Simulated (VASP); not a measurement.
# LiBr (Fm-3m) in VASP: notebook

The runs below take LiBr through elastic constants, with PBEsol.

Program: VASP 6.6.1. These are calculated values, not measurements. Logs are shortened: lines on timing, memory, paths and dates and some standing lists are left out, and cuts for length are marked.

### 1 The cell of the first run

The structure is cubic, space group Fm-3m (No. 225). Conventional cell: a = 5.304 Å, b = 5.304 Å, c = 5.304 Å, α = 90.00°, β = 90.00°, γ = 90.00°. Within 3.5 Å of Li (site symmetry m-3m) lie 6 Br at 2.65 Å. Br (site symmetry m-3m) has 6 Li at 2.65 Å within 3.5 Å.

### 2 Elastic constants, PBEsol

Contents of INCAR:

```
PREC = Accurate
ENCUT = 750
EDIFF = 1E-8
ISMEAR = 0
SIGMA = 0.01
LREAL = F
LASPH = T
NELM = 120
ALGO = Normal
ISIF = 3
LWAVE = F
LCHARG = F
GGA = PS
NBANDS = 12
IBRION = 6
NFREE = 2
POTIM = 0.015
NSW = 1
GGA_COMPAT = F
```

Contents of KPOINTS:

```
Automatic mesh
0
Gamma
  8 8 8
```

Contents of POSCAR:

```
LiBr
1.0
    0.0000000000      2.6517998561      2.6517998561
    2.6517998561      0.0000000000      2.6517998561
    2.6517998561      2.6517998561      0.0000000000
Li Br
1 1
Direct
    0.0000000000      0.0000000000      0.0000000000
    0.5000000000      0.5000000000      0.5000000000
```

Potentials or basis: VASP PAW PBE potentials, release 64 (Li_sv, Br).

Command:

```console
$ cat potpaw_PBE.64/Li_sv/POTCAR potpaw_PBE.64/Br/POTCAR > POTCAR
$ mpirun -np 1 vasp_std > vasp.out
```

OUTCAR:

```text
PREC = Accurate
   ENCUT = 750
   EDIFF = 1E-8
   ISMEAR = 0
   LREAL = F
   LASPH = T
   NELM = 120
   ISIF = 3
   GGA = PS
   IBRION = 6
   NFREE = 2
   POTIM = 0.015
   NSW = 1

 ion  position               nearest neighbor table
   1  0.000  0.000  0.000-   2 2.65   2 2.65   2 2.65   2 2.65   2 2.65   2 2.65
   2  0.500  0.500  0.500-   1 2.65   1 2.65   1 2.65   1 2.65   1 2.65   1 2.65

  LATTYP: Found a face centered cubic cell.
 ALAT       =     5.3035997122

  Lattice vectors:

 A1 = (   0.0000000000,   2.6517998561,   2.6517998561)
 A2 = (   2.6517998561,   0.0000000000,   2.6517998561)
 A3 = (   2.6517998561,   2.6517998561,   0.0000000000)

Analysis of symmetry for initial positions (statically):
=====================================================================
 Subroutine PRICEL returns:
 Original cell was already a primitive cell.

 Routine SETGRP: Setting up the symmetry group for a
 face centered cubic supercell.

 Subroutine GETGRP returns: Found 48 space group operations
 (whereof 48 operations were pure point group operations)
 out of a pool of 48 trial point group operations.

The static configuration has the point symmetry O_h .

Analysis of symmetry for dynamics (positions and initial velocities):
=====================================================================
 Subroutine PRICEL returns:
 Original cell was already a primitive cell.

 Routine SETGRP: Setting up the symmetry group for a
 face centered cubic supercell.

 Subroutine GETGRP returns: Found 48 space group operations
 (whereof 48 operations were pure point group operations)
 out of a pool of 48 trial point group operations.

The dynamic configuration has the point symmetry O_h .

 Subroutine INISYM returns: Found 48 space group operations
 (whereof 48 operations are pure point group operations),
 and found     1 'primitive' translations

----------------------------------------------------------------------------------------

                                     Primitive cell

  volume of cell :      37.2951

  direct lattice vectors                    reciprocal lattice vectors
     0.000000000  2.651799856  2.651799856    -0.188551183  0.188551183  0.188551183
     2.651799856  0.000000000  2.651799856     0.188551183 -0.188551183  0.188551183
     2.651799856  2.651799856  0.000000000     0.188551183  0.188551183 -0.188551183

  length of vectors
     3.750211321  3.750211321  3.750211321     0.326580229  0.326580229  0.326580229

  position of ions in fractional coordinates (direct lattice)
     0.000000000  0.000000000  0.000000000
     0.500000000  0.500000000  0.500000000

  ion indices of the primitive-cell ions
   primitive index   ion index
                 1           1
                 2           2

----------------------------------------------------------------------------------------

 KPOINTS: Automatic mesh

Automatic generation of k-mesh.
 Grid dimensions read from file:
 generate k-points for:    8    8    8

 Generating k-lattice:

  Cartesian coordinates                     Fractional coordinates (reciprocal lattice)
    -0.023568898  0.023568898  0.023568898     0.125000000  0.000000000  0.000000000
     0.023568898 -0.023568898  0.023568898     0.000000000  0.125000000  0.000000000
     0.023568898  0.023568898 -0.023568898     0.000000000  0.000000000  0.125000000

  Length of vectors
     0.040822529  0.040822529  0.040822529
[... 113 lines left out ...]
  -------------------------------------------------------------------------------------
  Total        0.4541288      0.4541288      0.4541288      0.0000000      0.0000000     -0.0000000
  in kB       19.5091059     19.5091059     19.5091059      0.0000000      0.0000000     -0.0000000
  external PRESSURE =      19.5091059 kB  Pullay stress =       0.0000000 kB
[... 89 lines left out ...]
  FREE ENERGIE OF THE ION-ELECTRON SYSTEM (eV)
  ---------------------------------------------------
  free  energy   TOTEN  =        -6.9126835541 eV

  energy  without entropy=       -6.9126835541  energy(sigma->0) =       -6.91268355

[... ionic steps 4 to 14 ...]

--------------------------------------- Ionic step       15  -------------------------------------------

 number of electron      10.0000000 magnetization

------------------------ aborting loop because EDIFF is reached ----------------------------------------
[... 67 lines left out ...]
--------------------------------------- Ionic step       17  -------------------------------------------

 number of electron       9.9999999 magnetization

 Free energy of the ion-electron system (eV)
  ---------------------------------------------------
  ext. energy  EPLUGINS =         0.00000000
  ---------------------------------------------------
  free energy    TOTEN  =        -6.92135029 eV

  energy without entropy =       -6.92135029  energy(sigma->0) =       -6.92135029

 E-fermi :   1.1440     XC(G=0):  -9.0501

 val. band max:        1.0547194391   @ k =   0.0000   0.0000   0.0000
 cond. band min:       6.3359661033   @ k =   0.0000   0.0000   0.0000
 fundamental gap:      5.2812466642
 Fermi energy:         1.1440376029

 k-point     1 :       0.0000    0.0000    0.0000
  band No.  band energies     occupation
      1     -42.4840      2.00000
      2     -12.8157      2.00000
      3       1.0544      2.00000
      4       1.0547      2.00000
      5       1.0547      2.00000
      6       6.3360      0.00000
      7      11.5127      0.00000
      8      11.5127      0.00000
      9      11.5141      0.00000
     10      13.6843      0.00000
     11      13.6874      0.00000
     12      13.6874      0.00000
[... 331 lines left out ...]
 k-point    24 :      -0.3750    0.2500    0.1250
  band No.  band energies     occupation
      1     -42.4816      2.00000
      2     -12.0649      2.00000
      3      -2.0611      2.00000
      4      -0.6020      2.00000
      5       0.3023      2.00000
      6       8.1357      0.00000
      7       8.9898      0.00000
      8      10.4294      0.00000
      9      12.2764      0.00000
     10      14.9536      0.00000
     11      15.5807      0.00000
     12      18.2748      0.00000

 [... further k-points ...]

------------------------ aborting loop because EDIFF is reached ----------------------------------------

  FORCE on cell =-STRESS in cart. coord.  units (eV):
  Direction    XX          YY          ZZ          XY          YZ          ZX
  --------------------------------------------------------------------------------------
  -------------------------------------------------------------------------------------
  Total        0.4563965      0.4538939      0.4538939      0.0000000      0.0000000      0.0000000
  in kB       19.6065269     19.4990168     19.4990168      0.0000000      0.0000000      0.0000000
  external PRESSURE =      19.5348535 kB  Pullay stress =       0.0000000 kB
[... 17 lines left out ...]
  FREE ENERGIE OF THE ION-ELECTRON SYSTEM (eV)
  ---------------------------------------------------
  free  energy   TOTEN  =        -6.9213502859 eV

  energy  without entropy=       -6.9213502859  energy(sigma->0) =       -6.92135029

 INTERNAL STRAIN TENSORS FROM STRAINED CELLS
 ============================================

 INTERNAL STRAIN TENSOR FOR ION    1 for displacements in x,y,z  (eV/Angst):
          X           Y           Z          XY          YZ          ZX
  --------------------------------------------------------------------------------
  x     0.00000     0.00000    -0.00000     0.00000     0.00000     0.00000
  y     0.00000     0.00000    -0.00000    -0.00000     0.00000     0.00000
  z     0.00000     0.00000     0.00000    -0.00000     0.00000     0.00000

 INTERNAL STRAIN TENSORS FROM DISPLACED ATOMS
 ============================================

 INTERNAL STRAIN TENSOR FOR ION    1 for displacements in x,y,z  (eV/Angst):
          X           Y           Z          XY          YZ          ZX
  --------------------------------------------------------------------------------
  x     0.00000     0.00000     0.00000     0.00000     0.00000     0.00000
  y     0.00000     0.00000     0.00000     0.00000     0.00000     0.00000
  z     0.00000     0.00000     0.00000     0.00000     0.00000     0.00000

 INTERNAL STRAIN TENSOR FOR ION    2 for displacements in x,y,z  (eV/Angst):
          X           Y           Z          XY          YZ          ZX
  --------------------------------------------------------------------------------
  x     0.00000     0.00000     0.00000     0.00000     0.00000     0.00000
  y     0.00000     0.00000     0.00000     0.00000     0.00000     0.00000
  z     0.00000     0.00000     0.00000     0.00000     0.00000     0.00000

 Eigenvectors and eigenvalues of the dynamical matrix
 ----------------------------------------------------

   1 f  =    6.456446 THz    40.567044 2PiTHz  215.363842 cm-1    26.701701 meV
             X         Y         Z           dx          dy          dz
      0.000000  0.000000  0.000000    -0.958657    0.000000    0.000000
      2.651800  2.651800  2.651800     0.284564    0.000000    0.000000
[... 21 lines left out ...]
   6 f/i=    0.003817 THz     0.023981 2PiTHz    0.127311 cm-1     0.015785 meV
             X         Y         Z           dx          dy          dz
      0.000000  0.000000  0.000000     0.000000   -0.238831   -0.154714
      2.651800  2.651800  2.651800     0.000000   -0.804589   -0.521211

--------------------------------------------------------------------------------------------------------

 ELASTIC MODULI CONTR FROM IONIC RELAXATION (kBar)
 Direction    XX          YY          ZZ          XY          YZ          ZX
 --------------------------------------------------------------------------------
 XX           0.0000      0.0000      0.0000      0.0000      0.0000      0.0000
 YY           0.0000      0.0000      0.0000      0.0000      0.0000      0.0000
 ZZ           0.0000      0.0000      0.0000      0.0000      0.0000      0.0000
 XY           0.0000      0.0000      0.0000      0.0000      0.0000      0.0000
 YZ           0.0000      0.0000      0.0000      0.0000      0.0000      0.0000
 ZX           0.0000      0.0000      0.0000      0.0000      0.0000      0.0000
 --------------------------------------------------------------------------------

 TOTAL ELASTIC MODULI (kBar)
 Direction    XX          YY          ZZ          XY          YZ          ZX
 --------------------------------------------------------------------------------
 XX         695.5806    187.1366    187.1366     -0.0000      0.0000      0.0000
 YY         187.1366    695.5806    187.1366     -0.0000     -0.0000     -0.0000
 ZZ         187.1366    187.1366    695.5806     -0.0000     -0.0000      0.0000
 XY          -0.0000     -0.0000     -0.0000    225.0427      0.0000      0.0000
 YZ           0.0000     -0.0000     -0.0000      0.0000    225.0427     -0.0000
 ZX           0.0000     -0.0000      0.0000      0.0000     -0.0000    225.0427
 --------------------------------------------------------------------------------
```

Run time: 23 min. Hardware: 1 thread of Oxide Virtual Turin-like, shared host; peak memory 0.32 GiB.

Results:

```yaml
Elastic_constants_C11_C12_C44: 72, 21, 23 GPa
Voigt_bulk_modulus: 38 GPa
Highest_phonon_frequency_at_Γ_LO-TO_splitting_left_out: 215 cm⁻¹
```

Phonon frequencies in cm⁻¹ (negative: imaginary):
| q point | frequencies |
| --- | --- |
| (0.000, 0.000, 0.000) | 0 0 0 215 215 215 |

Elastic tensor in Voigt notation (GPa, in the Cartesian axes of the cell as first typed):
```
72 21 21  0  0  0
21 72 21  0  0  0
21 21 72  0  0  0
 0  0  0 23  0  0
 0  0  0  0 23  0
 0  0  0  0  0 23
```

Clamped-ion elastic tensor (GPa):
```
72 21 21  0  0  0
21 72 21  0  0  0
21 21 72  0  0  0
 0  0  0 23  0  0
 0  0  0  0 23  0
 0  0  0  0  0 23
```

Note on the elastic constants: the cell is under a pressure of 2.0 GPa, the mean of the first three numbers on the first "in kB" line of OUTCAR. By convention, VASP's IBRION = 6 tables give the curvature of the energy in logarithmic strain, while the moduli and stability follow from the slopes of stress against strain. In a stressed cell the two differ by the pressure in the nine constants of the upper-left block (C11, C12, …, C33). So 2.0 GPa was added to those nine, and the others, such as C44, are unchanged. That makes C11 72 GPa in place of 70, and the Voigt bulk modulus 38 GPa in place of 36. The table in the OUTCAR excerpt is as VASP printed it.

Caveat: the cell is under stress, which shifts elastic constants; the PAW data sets were made with another functional, which shifts forces and pressure a little.

### 3 Elastic constants, PBEsol

This run uses another cell than the first one, of 19.15 Å³/atom.

Contents of INCAR:

```
ALGO     = Normal         # electronic algorithm
EDIFF    = 1E-8           # SCF threshold, eV
ENCUT    = 750            # plane-wave cutoff, eV
GGA      = PS             # functional
GGA_COMPAT= False        
IBRION   = 6              # ionic algorithm
ISIF     = 3              # what is computed and relaxed
ISMEAR   = 0              # smearing method
LASPH    = True           # aspherical terms in the spheres
LCHARG   = False          # write CHGCAR
LREAL    = False          # projectors in reciprocal space
LWAVE    = False          # write WAVECAR
NELM     = 120            # most SCF steps
NFREE    = 2            
NSW      = 1              # ionic steps
POTIM    = 0.015          # step
PREC     = Accurate       # precision mode
SIGMA    = 0.01           # smearing width, eV
```

Contents of KPOINTS:

```
k-points
0
Gamma
  8 8 8
```

Contents of POSCAR:

```
LiBr
1.0
    0.0000000000      2.6754474949      2.6754474949
    2.6754474949      0.0000000000      2.6754474949
    2.6754474949      2.6754474949      0.0000000000
Li Br
1 1
Direct
    0.0000000000      0.0000000000      0.0000000000
    0.5000000000      0.5000000000      0.5000000000
```

Potentials or basis: VASP PAW PBE potentials, release 64 (Li_sv, Br).

Command:

```console
$ cat potpaw_PBE.64/Li_sv/POTCAR potpaw_PBE.64/Br/POTCAR > POTCAR
$ mpirun -np 1 vasp_std > vasp.out
```

It took 18 min on 1 thread of Oxide Virtual Turin-like, shared host; peak memory 0.31 GiB.

Results (log left out):

| Property | Result |
| --- | --- |
| Elastic constants C11, C12, C44 | 63, 19, 21 GPa |
| Voigt bulk modulus | 34 GPa |
| Highest phonon frequency at Γ, LO-TO splitting left out | 200 cm⁻¹ |

Phonon frequencies in cm⁻¹ (negative: imaginary):
| q point | frequencies |
| --- | --- |
| (0.000, 0.000, 0.000) | 0 0 0 200 200 200 |

Elastic tensor in Voigt notation (GPa, in the Cartesian axes of the cell as first typed):
```
63 19 19  0  0  0
19 63 19  0  0  0
19 19 63  0  0  0
 0  0  0 21  0  0
 0  0  0  0 21  0
 0  0  0  0  0 21
```

Clamped-ion elastic tensor (GPa):
```
63 19 19  0  0  0
19 63 19  0  0  0
19 19 63  0  0  0
 0  0  0 21  0  0
 0  0  0  0 21  0
 0  0  0  0  0 21
```

Note on the elastic constants: here the cell is under a pressure of 1.0 GPa, so 1.0 GPa was added to the nine constants of the upper-left block (C11, C12, …, C33). That makes C11 63 GPa in place of 62, and the Voigt bulk modulus 34 GPa in place of 33.

Caveat: the cell is under stress, which shifts elastic constants; the PAW data sets were made with another functional, which shifts forces and pressure a little.

### 4 Elastic constants, PBEsol

This run uses another cell than the first one, of 19.82 Å³/atom.

Contents of INCAR:

```
PREC = Accurate
ENCUT = 750
EDIFF = 1E-8
ISMEAR = 0
SIGMA = 0.01
LREAL = False
LASPH = True
NELM = 120
ALGO = Normal
ISIF = 3
LWAVE = False
LCHARG = False
GGA = PS
NBANDS = 12
IBRION = 6
NFREE = 2
POTIM = 0.015
NSW = 1
GGA_COMPAT = False
```

Contents of KPOINTS:

```
regular mesh
0
Gamma
  8 8 8
```

Contents of POSCAR:

```
LiBr
1.0
    0.0000000000      2.7061276536      2.7061276536
    2.7061276536      0.0000000000      2.7061276536
    2.7061276536      2.7061276536      0.0000000000
Li Br
1 1
Direct
    0.0000000000      0.0000000000      0.0000000000
    0.5000000000      0.5000000000      0.5000000000
```

Potentials or basis: VASP PAW PBE potentials, release 64 (Li_sv, Br).

Command:

```console
$ cat potpaw_PBE.64/Li_sv/POTCAR potpaw_PBE.64/Br/POTCAR > POTCAR
$ mpirun -np 1 vasp_std > vasp.out
```

OUTCAR:

```text
PREC = Accurate
   ENCUT = 750
   EDIFF = 1E-8
   ISMEAR = 0
   LREAL = False
   LASPH = True
   NELM = 120
   ISIF = 3
   GGA = PS
   IBRION = 6
   NFREE = 2
   POTIM = 0.015
   NSW = 1

 ion  position               nearest neighbor table
   1  0.000  0.000  0.000-
   2  0.500  0.500  0.500-

  LATTYP: Found a face centered cubic cell.
[... 808 lines left out ...]
             X         Y         Z           dx          dy          dz
      0.000000  0.000000  0.000000     0.000000    0.959187    0.000000
      2.706128  2.706128  2.706128     0.000000   -0.282773    0.000000
[... 21 lines left out ...]
   6 f/i=    0.006870 THz     0.043168 2PiTHz    0.229171 cm-1     0.028414 meV
             X         Y         Z           dx          dy          dz
      0.000000  0.000000  0.000000     0.000000    0.000000   -0.282773
      2.706128  2.706128  2.706128     0.000000    0.000000   -0.959187

--------------------------------------------------------------------------------------------------------

 ELASTIC MODULI CONTR FROM IONIC RELAXATION (kBar)
 Direction    XX          YY          ZZ          XY          YZ          ZX
 --------------------------------------------------------------------------------
 XX           0.0000      0.0000      0.0000      0.0000      0.0000      0.0000
 YY           0.0000      0.0000      0.0000      0.0000      0.0000      0.0000
 ZZ           0.0000      0.0000      0.0000      0.0000      0.0000      0.0000
 XY           0.0000      0.0000      0.0000      0.0000      0.0000      0.0000
 YZ           0.0000      0.0000      0.0000      0.0000      0.0000      0.0000
 ZX           0.0000      0.0000      0.0000      0.0000      0.0000      0.0000
 --------------------------------------------------------------------------------

 TOTAL ELASTIC MODULI (kBar)
 Direction    XX          YY          ZZ          XY          YZ          ZX
 --------------------------------------------------------------------------------
 XX         531.7307    169.8868    169.8868     -0.0000     -0.0000      0.0000
 YY         169.8868    531.7307    169.8868     -0.0000      0.0000      0.0000
 ZZ         169.8868    169.8868    531.7307     -0.0000     -0.0000     -0.0000
 XY          -0.0000     -0.0000     -0.0000    200.5860      0.0000      0.0000
 YZ          -0.0000      0.0000     -0.0000      0.0000    200.5860      0.0000
 ZX           0.0000      0.0000     -0.0000      0.0000      0.0000    200.5860
 --------------------------------------------------------------------------------
```

It took 28 min on 1 thread of Oxide Virtual Turin-like, shared host; peak memory 0.33 GiB.

Results:

- Elastic constants C11, C12, C44: 53, 17, 20 GPa
- Voigt bulk modulus: 29 GPa
- Highest phonon frequency at Γ, LO-TO splitting left out: 180 cm⁻¹

Phonon frequencies in cm⁻¹ (negative: imaginary):
```
              q point        frequencies
(0.000, 0.000, 0.000)  0 0 0 180 180 180
```

Elastic tensor in Voigt notation (GPa, in the Cartesian axes of the cell as first typed):
```
53 17 17  0  0  0
17 53 17  0  0  0
17 17 53  0  0  0
 0  0  0 20  0  0
 0  0  0  0 20  0
 0  0  0  0  0 20
```

Clamped-ion elastic tensor (GPa):
```
53 17 17  0  0  0
17 53 17  0  0  0
17 17 53  0  0  0
 0  0  0 20  0  0
 0  0  0  0 20  0
 0  0  0  0  0 20
```

Caveat: the PAW data sets were made with another functional, which shifts forces and pressure a little.
